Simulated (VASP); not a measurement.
Set up this calculation in VASP 6.6.1, as the native input.

| Property | Result |
| --- | --- |
| Task | single point |
| Functional | r2SCAN |
| Potentials or basis | VASP PAW PBE potentials, release 64 (Cu, Zr_sv, Sb) |
| Cutoff | 580 eV |
| k mesh | 5 × 5 × 1, shifted |
| Occupations | fermi-dirac, width 0.1 eV |
| Spin | no spin polarisation |
| Dipole correction | no |
| Further INCAR settings | ALGO = Normal; EDIFF = 1e-06; NBANDS = 34 |

Zr2CuSb3, a slab with vacuum:

```
Cu Zr Sb
1.0
    -3.82299    0.00000    0.00000
    -0.03543    3.98835    0.00000
     0.00000    0.00000  -18.31066
Cu Zr Sb
1 2 3
Direct
  0.94701 0.97792 0.59615
  0.45948 0.98754 0.71923
  0.04825 0.48488 0.93246
  0.49125 0.49103 0.59279
  0.45158 0.00488 0.88806
  0.95539 0.51231 0.76133
```

These files were run (other wordings do the same):

POSCAR

```
Zr2CuSb3
1.0
   -3.8229910000      0.0000000000      0.0000000000
   -0.0354310000      3.9883550000      0.0000000000
    0.0000000000      0.0000000000    -18.3106550000
Cu Zr Sb
1 2 3
Direct
    0.9470080000      0.9779230000      0.5961450000
    0.4594810000      0.9875430000      0.7192310000
    0.0482510000      0.4848750000      0.9324580000
    0.4912480000      0.4910260000      0.5927890000
    0.4515760000      0.0048770000      0.8880650000
    0.9553870000      0.5123130000      0.7613250000
```

INCAR.step1

```
SYSTEM = Zr2CuSb3
ALGO     = Normal         ! electronic algorithm
EDIFF    = 1E-5           ! SCF threshold, eV
ENCUT    = 580            ! plane-wave cutoff, eV
GGA      = PE             ! functional
GGA_COMPAT= .False.      
ISMEAR   = -1             ! smearing method
LASPH    = .True.         ! aspherical terms in the spheres
LCHARG   = .False.        ! write CHGCAR
LREAL    = .False.        ! projectors in reciprocal space
LWAVE    = .True.         ! write WAVECAR
NBANDS   = 34             ! bands
NELM     = 120            ! most SCF steps
NELMDL   = -8           
PREC     = Accurate       ! precision mode
SIGMA    = 0.1            ! smearing width, eV
```

INCAR.step2

```
SYSTEM = Zr2CuSb3
ALGO     = Normal         ! electronic algorithm
EDIFF    = 1E-6           ! SCF threshold, eV
ENCUT    = 580            ! plane-wave cutoff, eV
GGA_COMPAT= .False.      
ISIF     = 2              ! what is computed and relaxed
ISMEAR   = -1             ! smearing method
ISTART   = 1            
LASPH    = .True.         ! aspherical terms in the spheres
LCHARG   = .False.        ! write CHGCAR
LMIXTAU  = .True.       
LREAL    = .False.        ! projectors in reciprocal space
LWAVE    = .False.        ! write WAVECAR
METAGGA  = R2SCAN         ! meta-GGA
NBANDS   = 34             ! bands
NELM     = 120            ! most SCF steps
PREC     = Accurate       ! precision mode
SIGMA    = 0.1            ! smearing width, eV
```

KPOINTS

```
Automatic mesh
0
Gamma
  5 5 1
  0.5 0 0
```

Potentials or basis: VASP PAW PBE potentials, release 64 (Cu, Zr_sv, Sb).

Launch:

```sh
$ cat potpaw_PBE.64/Cu/POTCAR potpaw_PBE.64/Zr_sv/POTCAR potpaw_PBE.64/Sb/POTCAR > POTCAR
$ cp INCAR.step1 INCAR
$ mpirun -np 1 vasp_std > vasp.out
$ cp INCAR.step2 INCAR
$ mpirun -np 1 vasp_std > vasp.out
```

It gave:

* Largest force: 3.325 eV/Å
* Band gap on the k mesh: zero (bands 25 and 26 overlap by 1.39 eV)

Caveat: there is no dipole correction, which matters where the two faces differ; the PAW data sets were made with another functional, which shifts forces and pressure a little; spin-orbit coupling is left out, which moves the levels of the heavy elements.

Wall time 14 min on 1 thread of Intel(R) Xeon(R) Platinum 8375C CPU @ 2.90GHz (Ice Lake), on a shared host, peak memory 0.45 GiB.
